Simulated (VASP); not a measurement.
GeB4P, 6 atoms in the cell. It takes space group F-43m (No. 216, cubic). Conventional cell: a = 6.317 Å, b = 6.317 Å, c = 6.317 Å, α = 90.00°, β = 90.00°, γ = 90.00°. Within 3.4 Å of Ge (site symmetry -43m) lie 12 B at 2.58 Å and 4 P at 2.74 Å. B (site symmetry 3m) has 3 B at 1.78 Å within 2.4 Å. P (site symmetry -43m) has 12 B at 2.68 Å and 4 Ge at 2.74 Å within 3.5 Å. The cell was generated, and may not be a known phase.

| Item | Value |
| --- | --- |
| Program | VASP 6.6.1 |
| Task | relaxation of cell and atoms |
| Functional | PBE |
| Potentials or basis | VASP PAW PBE potentials, release 64 (Ge_d, B, P) |
| Cutoff | 500 eV |
| k mesh | 6 × 6 × 6 |
| Occupations | gaussian, width 0.1 eV |
| Spin | no spin polarisation |
| Dipole correction | no |
| Further INCAR settings | ALGO = Normal; EDIFF = 1e-07; IBRION = 2; EDIFFG = -0.04; NSW = 90; ISIF = 3 |

Potentials or basis: VASP PAW PBE potentials, release 64 (Ge_d, B, P).

The run is started by

```bash
$ cat potpaw_PBE.64/Ge_d/POTCAR potpaw_PBE.64/B/POTCAR potpaw_PBE.64/P/POTCAR > POTCAR
$ mpirun -np 1 vasp_std > vasp.out
```

Hardware: 1 thread of Intel(R) Xeon(R) Processor (Emerald Rapids), with other jobs on the host.

How long does it take, and how much memory?

It took 88 s on 1 thread of Intel(R) Xeon(R) Processor (Emerald Rapids), on a shared host, peak memory 0.22 GiB. Counts: scf iterations 50, k points 16, ion steps 5.
